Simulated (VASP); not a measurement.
# KMgF3 in VASP: further runs, part 2 of 2

VASP 6.6.1. The steps go on from the part before.

## Step 4: Relaxation of cell and atoms, PBE

INCAR reads:

```
SYSTEM = KMgF3
PREC = Accurate ; ENCUT = 600
EDIFF = 1E-7 ; ISMEAR = 0
SIGMA = 0.02 ; LREAL = .False.
LASPH = .True. ; NELM = 60
ALGO = Normal ; ISIF = 3
LWAVE = .False. ; LCHARG = .False.
GGA = PE ; IBRION = 2
NSW = 100 ; EDIFFG = -0.01
```

KPOINTS reads:

```
Automatic mesh
0
Gamma
  6 6 6
  0 0 0
```

POSCAR reads:

```
KMgF3
1.0
    4.0558968816      0.0000000000      0.0000000000
    0.0000000000      4.0558968816      0.0000000000
    0.0000000000      0.0000000000      4.0558968816
K Mg F
1 1 3
Direct
    0.5000000000      0.5000000000      0.5000000000
    0.0000000000      0.0000000000      0.0000000000
    0.5000000000      0.0000000000      0.0000000000
    0.0000000000      0.5000000000      0.0000000000
    0.0000000000      0.0000000000      0.5000000000
```

Potentials or basis: VASP PAW PBE potentials, release 64 (K_sv, Mg, F).

Started as:

```
> cat potpaw_PBE.64/K_sv/POTCAR potpaw_PBE.64/Mg/POTCAR potpaw_PBE.64/F/POTCAR > POTCAR
> mpirun -np 1 vasp_std > vasp.out
```

OUTCAR:

```text
SYSTEM = KMgF3
   PREC = Accurate
   ENCUT = 600
   EDIFF = 1E-7
   ISMEAR = 0
   LREAL = .False.
   LASPH = .True.
   NELM = 60
   ISIF = 3
   GGA = PE
   IBRION = 2
   NSW = 100
   EDIFFG = -0.01

 ion  position               nearest neighbor table
   1  0.500  0.500  0.500-   2 3.51   2 3.51   2 3.51   2 3.51   2 3.51   2 3.51   2 3.51   2 3.51

   2  0.000  0.000  0.000-   3 2.03   4 2.03   5 2.03   5 2.03   4 2.03   3 2.03   1 3.51   1 3.51
                             1 3.51   1 3.51   1 3.51   1 3.51   1 3.51   1 3.51
   3  0.500  0.000  0.000-   2 2.03   2 2.03
   4  0.000  0.500  0.000-   2 2.03   2 2.03
   5  0.000  0.000  0.500-   2 2.03   2 2.03

  LATTYP: Found a simple cubic cell.
 ALAT       =     4.0558968816

  Lattice vectors:

 A1 = (   4.0558968816,   0.0000000000,   0.0000000000)
 A2 = (   0.0000000000,   4.0558968816,   0.0000000000)
 A3 = (   0.0000000000,   0.0000000000,   4.0558968816)

Analysis of symmetry for initial positions (statically):
=====================================================================
 Subroutine PRICEL returns:
 Original cell was already a primitive cell.

 Routine SETGRP: Setting up the symmetry group for a
 simple cubic supercell.

 Subroutine GETGRP returns: Found 48 space group operations
 (whereof 48 operations were pure point group operations)
 out of a pool of 48 trial point group operations.

The static configuration has the point symmetry O_h .

Analysis of symmetry for dynamics (positions and initial velocities):
=====================================================================
 Subroutine PRICEL returns:
 Original cell was already a primitive cell.

 Routine SETGRP: Setting up the symmetry group for a
 simple cubic supercell.

 Subroutine GETGRP returns: Found 48 space group operations
 (whereof 48 operations were pure point group operations)
 out of a pool of 48 trial point group operations.

The dynamic configuration has the point symmetry O_h .

 Subroutine INISYM returns: Found 48 space group operations
 (whereof 48 operations are pure point group operations),
 and found     1 'primitive' translations

----------------------------------------------------------------------------------------

                                     Primitive cell

  volume of cell :      66.7207

  direct lattice vectors                    reciprocal lattice vectors
     4.055896882  0.000000000  0.000000000     0.246554592  0.000000000  0.000000000
     0.000000000  4.055896882  0.000000000     0.000000000  0.246554592  0.000000000
     0.000000000  0.000000000  4.055896882     0.000000000  0.000000000  0.246554592

  length of vectors
     4.055896882  4.055896882  4.055896882     0.246554592  0.246554592  0.246554592

  position of ions in fractional coordinates (direct lattice)
     0.500000000  0.500000000  0.500000000
     0.000000000  0.000000000  0.000000000
     0.500000000  0.000000000  0.000000000
     0.000000000  0.500000000  0.000000000
     0.000000000  0.000000000  0.500000000

  ion indices of the primitive-cell ions
   primitive index   ion index
                 1           1
                 2           2
                 3           3
                 4           4
                 5           5

----------------------------------------------------------------------------------------

 KPOINTS: Automatic mesh

Automatic generation of k-mesh.
 Grid dimensions read from file:
 generate k-points for:    6    6    6

 Generating k-lattice:

  Cartesian coordinates                     Fractional coordinates (reciprocal lattice)
     0.041092432  0.000000000  0.000000000     0.166666667  0.000000000  0.000000000
     0.000000000  0.041092432  0.000000000     0.000000000  0.166666667  0.000000000
     0.000000000  0.000000000  0.041092432     0.000000000  0.000000000  0.166666667

  Length of vectors
     0.041092432  0.041092432  0.041092432

  Shift w.r.t. Gamma in fractional coordinates (k-lattice)
     0.000000000  0.000000000  0.000000000

 Subroutine IBZKPT returns following result:
 ===========================================

 Found     20 irreducible k-points:

 Following reciprocal coordinates:
            Coordinates               Weight
  0.000000  0.000000  0.000000      1.000000
  0.166667  0.000000  0.000000      6.000000
  0.333333  0.000000  0.000000      6.000000
  0.500000  0.000000  0.000000      3.000000
  0.166667  0.166667  0.000000     12.000000
  0.333333  0.166667  0.000000     24.000000
[... 12 lines left out ...]
  0.500000  0.500000  0.333333      6.000000
  0.500000  0.500000  0.500000      1.000000
   k-points           NKPTS =     20   k-points in BZ     NKDIM =     20   number of bands    NBANDS=     20
   number of dos      NEDOS =    301   number of ions     NIONS =      5
   total plane-waves  NPLWV =  32768
   dimension x,y,z NGX =    32 NGY =   32 NGZ =   32
   dimension x,y,z NGXF=    64 NGYF=   64 NGZF=   64
   ions per type =               1   1   3
   NGX,Y,Z   is equivalent  to a cutoff of  13.12, 13.12, 13.12 a.u.
   NGXF,Y,Z  is equivalent  to a cutoff of  26.23, 26.23, 26.23 a.u.
 SYSTEM =  KMgF3
   PREC   = accura    normal or accurate (medium, high low for compatibility)
   ISTART =      0    job   : 0-new  1-cont  2-samecut
   ICHARG =      2    charge: 1-file 2-atom 10-const
   ISPIN  =      1    spin polarized calculation?
   LNONCOLLINEAR =      F non collinear calculations
   LSORBIT =      F    spin-orbit coupling
   LASPH  =      T    aspherical Exc in radial PAW
   ENCUT  =  600.0 eV  44.10 Ry    6.64 a.u.   8.10  8.10  8.10*2*pi/ulx,y,z
   NELM   =     60;   NELMIN=  2; NELMDL= -5     # of ELM steps
   EDIFF  = 0.1E-06   stopping-criterion for ELM
   LREAL  =      F    real-space projection
   EDIFFG = -.1E-01   stopping-criterion for IOM
   NSW    =    100    number of steps for IOM
   IBRION =      2    ionic relax: 0-MD 1-quasi-New 2-CG
   NFREE  =      1    steps in history (QN), initial steepest desc. (CG)
   ISIF   =      3    stress and relaxation
   ISYM   =      2    0-nonsym 1-usesym 2-fastsym
   POTIM  = 0.5000    time-step for ionic-motion
   TEBEG  =    0.0;   TEEND  =   0.0 temperature during run
   PSTRESS=    0.0 pullay stress
   NELECT =      32.0000    total number of electrons
   NUPDOWN=      -1.0000    fix difference up-down
   EMIN   =  10.00;   EMAX   =-10.00  energy-range for DOS
   EFERMI =   0.00;   METHOD = LEGACY
   ISMEAR =     0;   SIGMA  =   0.02  broadening in eV -4-tet -1-fermi 0-gaus
   EFERMI_NEDOS =   21; number of points for ismear=-14 and -15
   IALGO  =     38    algorithm
   IMIX   =      4    mixing-type and parameters
     AMIX     =   0.40;   BMIX     =  1.00
     AMIX_MAG =   1.60;   BMIX_MAG =  1.00
  volume/ion in A,a.u.               =      13.34        90.05
  Fermi-wavevector in a.u.,A,eV,Ry     =   1.281459  2.421606 22.342619  1.642136
  Thomas-Fermi vector in A             =   2.413827
   LORBIT       =      0    0 simple, 1 ext, 2 COOP (PROOUT), +10 PAW based schemes
   GGA     = PE    functional components
   LHFCALC =     F    Hartree Fock is set to
   AEXX    =    0.0000 exact exchange contribution
   IVDW    =     0    specifies the selected vdW correction
   LEPSILON=     F    determine dielectric tensor
   LRPA    =     F    only Hartree local field effects (RPA)
 conjugate gradient relaxation of ions
 non-spin polarized calculation
 Gauss-broadening in eV      SIGMA  =   0.02
  energy-cutoff  :      600.00
  volume of cell :       66.72
 maximum number of plane-waves:      2272
   NGX = 17   NGY = 17   NGZ = 17

--------------------------------------- Ionic step        1  -------------------------------------------

 number of electron      32.0000043 magnetization

 Free energy of the ion-electron system (eV)
  ---------------------------------------------------
  ext. energy  EPLUGINS =         0.00000000
  ---------------------------------------------------
  free energy    TOTEN  =       -24.45715473 eV

  energy without entropy =      -24.45715473  energy(sigma->0) =      -24.45715473

------------------------ aborting loop because EDIFF is reached ----------------------------------------

  FORCE on cell =-STRESS in cart. coord.  units (eV):
  Direction    XX          YY          ZZ          XY          YZ          ZX
  --------------------------------------------------------------------------------------
  -------------------------------------------------------------------------------------
  Total       -0.2567435     -0.2567435     -0.2567435      0.0000000     -0.0000000      0.0000000
  in kB       -6.1652314     -6.1652314     -6.1652314      0.0000000     -0.0000000      0.0000000
  external PRESSURE =      -6.1652314 kB  Pullay stress =       0.0000000 kB
[... 63 lines left out ...]
  energy  without entropy=      -24.4583054845  energy(sigma->0) =      -24.45830548

--------------------------------------- Ionic step        3  -------------------------------------------

 number of electron      32.0000041 magnetization

 Free energy of the ion-electron system (eV)
  ---------------------------------------------------
  ext. energy  EPLUGINS =         0.00000000
  ---------------------------------------------------
  free energy    TOTEN  =       -24.45835501 eV

  energy without entropy =      -24.45835501  energy(sigma->0) =      -24.45835501

 E-fermi :  -1.7319     XC(G=0):  -9.4730

 val. band max:       -1.8153108768   @ k =   0.5000   0.5000   0.5000
 cond. band min:       5.1741142852   @ k =   0.0000   0.0000   0.0000
 fundamental gap:      6.9894251620
 Fermi energy:        -1.7319212327

 k-point     1 :       0.0000    0.0000    0.0000
  band No.  band energies     occupation
      1     -27.5555      2.00000
      2     -21.8234      2.00000
      3     -21.2243      2.00000
      4     -21.2243      2.00000
      5     -11.0422      2.00000
      6     -11.0422      2.00000
[... 12 lines left out ...]
     19       8.2075      0.00000
[... 468 lines left out ...]
  FREE ENERGIE OF THE ION-ELECTRON SYSTEM (eV)
  ---------------------------------------------------
  free  energy   TOTEN  =       -24.4583550103 eV

  energy  without entropy=      -24.4583550103  energy(sigma->0) =      -24.45835501

 reached required accuracy - stopping structural energy minimisation
```

OSZICAR:

```text
N       E                     dE             d eps       ncg     rms          rms(c)
DAV:   1     0.276881320056E+03    0.27688E+03   -0.18905E+04   816   0.170E+03
DAV:   2    -0.128307123224E+02   -0.28971E+03   -0.27953E+03  1104   0.412E+02
DAV:   3    -0.259848913902E+02   -0.13154E+02   -0.13118E+02  1000   0.881E+01
DAV:   4    -0.266733307233E+02   -0.68844E+00   -0.68745E+00  1352   0.119E+01
[... 27 lines left out ...]
DAV:   4    -0.244583505186E+02    0.11165E-04   -0.49681E-05  1408   0.419E-02    0.216E-02
DAV:   5    -0.244583548147E+02   -0.42961E-05   -0.43819E-06  1020   0.176E-02    0.485E-03
DAV:   6    -0.244583544721E+02    0.34255E-06   -0.24630E-06  1276   0.119E-02    0.148E-03
DAV:   7    -0.244583549555E+02   -0.48335E-06   -0.15864E-07   844   0.200E-03    0.275E-04
DAV:   8    -0.244583550103E+02   -0.54839E-07   -0.75397E-09   548   0.635E-04
   3 F= -.24458355E+02 E0= -.24458355E+02  d E =-.120028E-02
```

It took 76 s on 1 thread of Oxide Virtual Turin-like, shared host; peak memory 0.17 GiB.

What came out:

```yaml
Free_energy: -24.4584 eV
Relaxed_volume: 13.22 Å³/atom
Relaxed_cell: a = 4.043 Å, b = 4.043 Å, c = 4.043 Å, α = 90.00°, β = 90.00°, γ = 90.00°
Space_group_after_relaxing_to_0.1_Å: Pm-3m (No. 221)
Energy_gained_by_relaxing: 0.2 meV/atom
Ionic_steps: 3
Pressure_after_relaxing: 0.0 GPa
Band_gap_on_the_k_mesh: 6.99 eV (least direct gap 7.31 eV)
```

The path:
```csv
step,energy change (eV),largest force (eV/Å),pressure (GPa),volume (Å³)
1,0.0000,0.0000,-0.62,66.72
2,-0.0012,0.0000,-0.13,66.23
3,-0.0012,0.0000,0.00,66.10
```

Final structure:
```cif
data_structure
_symmetry_space_group_name_H-M 'P 1'
_symmetry_Int_Tables_number 1
_cell_length_a 4.0433
_cell_length_b 4.0433
_cell_length_c 4.0433
_cell_angle_alpha 90.000
_cell_angle_beta 90.000
_cell_angle_gamma 90.000
_cell_volume 66.10
loop_
_atom_site_label
_atom_site_type_symbol
_atom_site_fract_x
_atom_site_fract_y
_atom_site_fract_z
_atom_site_occupancy
K1 K 0.50000 0.50000 0.50000 1
Mg1 Mg 0.00000 0.00000 0.00000 1
F1 F 0.50000 0.00000 0.00000 1
F2 F 0.00000 0.50000 0.00000 1
F3 F 0.00000 0.00000 0.50000 1
```

## Step 5: Single point, PBE

INCAR reads:

```
SYSTEM = KMgF3
PREC = Accurate
ENCUT = 520
EDIFF = 1E-6
ISMEAR = 0
SIGMA = 0.1
LREAL = .FALSE.
LASPH = .TRUE.
NELM = 80
ALGO = Normal
ISIF = 2
LWAVE = .FALSE.
LCHARG = .TRUE.
GGA = PE
LELF = .TRUE.
LVHAR = .TRUE.
NBANDS = 43
```

KPOINTS reads:

```
regular mesh
0
G
  4 4 2
  0 0 0
```

POSCAR reads:

```
KMgF3
1.0
   -4.0571296528     -0.0023810214      0.0062504239
    0.0062684105     -0.0010471178     -4.0509420673
   -0.0047803678     -8.1119836263     -0.0021007188
K Mg F
2 2 6
Direct
    0.4999339812      0.5000497280      0.7499846257
    0.4999552800      0.5000284843      0.2499935808
    0.9999858782     -0.0000451042      0.5000024733
    0.9999868214      0.0000320914      0.9999933356
    0.5000097639      1.0000976246      1.0000136932
    0.5000213510      0.9998936276      0.4999854480
    1.0000293495      0.9999957968      0.7500036971
    1.0000147319      0.9999608538      0.2500002605
    1.0000187207      0.5000416335      0.9999829738
    1.0000441223      0.4999452643      0.5000399118
```

Started as:

```
> cat potpaw_PBE.64/K_sv/POTCAR potpaw_PBE.64/Mg/POTCAR potpaw_PBE.64/F/POTCAR > POTCAR
> mpirun -np 1 vasp_std > vasp.out
```

Run time: 2 min. Hardware: 1 thread of Oxide Virtual Turin-like, shared host; peak memory 0.23 GiB.

Results (log left out):

* Free energy: -48.8996 eV
* Pressure: -0.5 GPa
* Band gap on the k mesh: 6.93 eV

Stress tensor (GPa, compression positive):
```
-0.51 -0.05  0.14
-0.05 -0.48 -0.02
 0.14 -0.02 -0.38
```

Levels at points of the mesh, in eV from the valence-band top:
```tsv
k point	band 30	band 31	band 32	band 33	band 34	band 35
(0.00, 0.00, 0.00)	-0.33	-0.32	-0.32	6.93	9.79	9.93
(0.50, 0.00, 0.00)	-0.50	-0.50	-0.02	9.79	9.93	10.60
(0.00, 0.50, 0.00)	-0.50	-0.50	-0.02	9.80	9.93	10.60
(0.50, 0.50, 0.00)	0.00	0.00	0.00	10.23	10.24	10.25
(0.00, 0.00, 0.50)	-0.42	-0.41	-0.41	7.91	7.91	10.47
(0.50, 0.00, 0.50)	-0.62	-0.25	-0.25	10.27	10.27	10.45
(0.00, 0.50, 0.50)	-0.62	-0.26	-0.26	10.27	10.27	10.46
(0.50, 0.50, 0.50)	-0.29	-0.01	-0.01	10.43	10.43	10.86
```

A k mesh can miss the band edges.

## Step 6: Overview

```csv
task,cell,k mesh,cutoff (eV),smearing,gap on the mesh (eV),pressure (GPa)
single point,"a = 4.055 Å, 5 atoms, atomic positions A",6 × 6 × 6,520,gaussian 0.02 eV,6.92,-0.5
single point,"a = 4.055, b = 4.055, c = 8.110 Å, 10 atoms, atomic positions B",4 × 4 × 2,520,gaussian 0.1 eV,6.92,-0.4
relaxation of cell and atoms,"relaxed from a = 4.056 Å, 5 atoms, atomic positions A",6 × 6 × 6,600,gaussian 0.02 eV,6.99,0.0
single point,"a = 4.057, b = 4.051, c = 8.112 Å, angles 90.0, 89.9, 90.2°, 10 atoms, atomic positions C",4 × 4 × 2,520,gaussian 0.1 eV,6.93,-0.5
```

Alike in all rows: level PBE; potentials or basis VASP PAW PBE potentials, release 64 (K_sv, Mg, F); no spin polarisation.

Absolute energies hang on the potentials; compare differences alone.
